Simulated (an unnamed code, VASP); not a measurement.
**SnH5 in VASP and in the unnamed code**

```
CELL_PARAMETERS angstrom
3.89094 0.00000 0.00000
-1.94547 3.36965 0.00000
0.00000 0.00000 5.28175
ATOMIC_POSITIONS crystal
Sn 0.00000 0.00000 0.50000
H 0.66667 0.33333 0.79599
H 0.00000 0.00000 0.00000
H 0.66667 0.33333 0.20401
H 0.33333 0.66667 0.20401
H 0.33333 0.66667 0.79599
```

Change from the starting cell: species swapped into the BaSn5 type (P6/mmm, No. 191).

Alike in both runs: task relaxation of cell and atoms; functional PBE; k mesh 6 × 6 × 4; occupations gaussian, width 0.1 eV; no spin polarisation.

|  | VASP | unnamed code |
| --- | --- | --- |
| version | VASP 6.6.1 | unnamed code |
| potentials or method | VASP PAW PBE potentials, release 64 (Sn_d, H_h), cutoff 910 eV | scalar-relativistic, plane waves, PAW |
| valence electrons in the cell | 19 | 19 |

The unnamed code gave:

| Property | Result |
| --- | --- |
| gap on the k mesh at the Fermi level, each at its own relaxed structure (eV) | none |
| relaxed volume (Å³/atom) | 9.83 |
| relaxed length of the cell vector where the two differ most in proportion (Å) | 4.057 |

What did VASP give for the same quantities?

gap on the k mesh at the Fermi level, each at its own relaxed structure (eV): none; relaxed volume (Å³/atom): 9.73; relaxed length of the cell vector where the two differ most in proportion (Å): 4.025.

A gap of «none» marks a metal or a gap that the smearing closes.

Noted on VASP's run: the volume moved by over 15 %.

Time and hardware:

- unnamed code: 21 s of wall time on 1 thread of an Arm Neoverse V2, started by `dft run input.yaml --threads 1 --pin off --max-ram 2560MiB --backend cpu --events-out ev --progress --plain --runs-dir out`.

Each run was timed once on a host shared with other jobs, which can slow it. The unnamed code's time covers its whole relaxation, of 16 steps. The unnamed code was a development build. These times show the scale of the cost.
